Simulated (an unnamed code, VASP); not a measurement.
**Two plane-wave programs on ZrS**

File INCAR:

```
  PREC = Accurate
  ENCUT = 520
  EDIFF = 1E-6
  ISMEAR = 0
  SIGMA = 0.1
  LREAL = F
  LASPH = T
  NELM = 100
  ALGO = Normal
  ISIF = 2
  LWAVE = F
  LCHARG = T
  GGA = PS
  LELF = T
  LVHAR = T
  NBANDS = 16
```

File KPOINTS:

```
Automatic mesh
0
Gamma
  14 14 14
```

File POSCAR:

```
ZrS
1.0
    0.0000000000      2.5031346140      2.5031346140
    2.5031346140      0.0000000000      2.5031346140
    2.5031346140      2.5031346140      0.0000000000
Zr S
1 1
Direct
    0.0000000000      0.0000000000      0.0000000000
    0.5000000000      0.5000000000      0.5000000000
```

Input for the unnamed code:

```yaml
crystal:
  lattice:
    - [0.0, 2.503134614, 2.503134614]
    - [2.503134614, 0.0, 2.503134614]
    - [2.503134614, 2.503134614, 0.0]
  atoms:
    - { symbol: Zr, position: [0.0, 0.0, 0.0] }
    - { symbol: S, position: [0.5, 0.5, 0.5] }
basis:
  ecutwfc: 420
kpoints:
  mp_grid: { grid: [14, 14, 14] }
hamiltonian:
  xc: pbesol
scf:
  occupations: { method: gaussian, width: 0.1 }
output:
  forces: true
  stress: true
  eigenvalues: true
  write_density: true
  write_potential: true
  elf: true
  volumetric_format: npy
```

Alike in both runs: task single point; functional PBEsol; k mesh 14 × 14 × 14; occupations gaussian, width 0.1 eV; no spin polarisation.

```csv
,VASP,unnamed code
version,VASP 6.6.1,unnamed code
potentials or method,"VASP PAW PBE potentials, release 64 (Zr_sv, S), cutoff 520 eV","scalar-relativistic, plane waves, PAW"
valence electrons in the cell,18,18
```

|  | VASP | unnamed code | unnamed code less VASP |
| --- | --- | --- | --- |
| gap on the k mesh at the Fermi level (eV) | none | none | - |
| pressure (GPa) | 17.5 | 17.2 | -0.31 |

VASP's potentials were made for PBE, not for PBEsol. A gap of «none» marks a metal or a gap that the smearing closes. The functional is the same, so the differences come from potentials, cutoffs and numerics.

Cost of the runs:

- unnamed code: 8.5 s of wall time on 1 thread of an Intel Xeon Platinum 8259CL (Skylake/Cascade Lake), started by `dft run input.yaml --threads 1 --pin off --max-ram 2560MiB --backend cpu --events-out ev --progress --plain --runs-dir out`.

Each time is that of a single run on a shared host, so it is rough. A run may also have computed things that aren't shown. The unnamed code was a development build. These times show the scale of the cost.
